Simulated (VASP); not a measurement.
Slab: ZnBrF, a slab with vacuum.

```xyz
3
Lattice="3.4792 0.0000 0.0000 -1.7396 3.0131 0.0000 0.0000 0.0000 28.5939" Properties=species:S:1:pos:R:3 pbc="T T T"
Zn    0.0000    0.0000    9.2289
F     0.0000    2.0087   10.0864
Br    1.7396    1.0044    7.6848
```

Base run:

```yaml
Program: VASP 6.6.1
Functional: r2SCAN
Potentials_or_basis: VASP PAW PBE potentials, release 64 (Zn, F, Br)
Cutoff: 520 eV
k_mesh: 12 × 12 × 1
Occupations: gaussian, width 0.01 eV
Spin: no spin polarisation
```

Its results: band gap on the k mesh 2.92 eV, direct; largest force 0.027 eV/Å.

Question: The run is repeated on the same cell with these changes: functional from r2SCAN to LDA; potentials or basis from VASP PAW PBE potentials, release 64 (Zn, F, Br) to VASP PAW LDA potentials, release 64 (Zn, F, Br). What comes out?

Answer: Band gap on the k mesh 2.19 eV, direct; largest force 0.357 eV/Å.

Caveats: the PAW data sets were made with another functional, which shifts forces and pressure a little (some runs).

A k mesh can miss the band edges.

Wall-clock times with 3 atoms in the input: LDA single point, 1.7 min; r2SCAN single point, 6.2 min. They ran on one MPI rank of AMD EPYC 9R45 (Zen 5). Launch command: `mpirun -np 1 vasp_std > vasp.out`. Each time covers all that its run computed. The hosts were shared, so the times are rough.
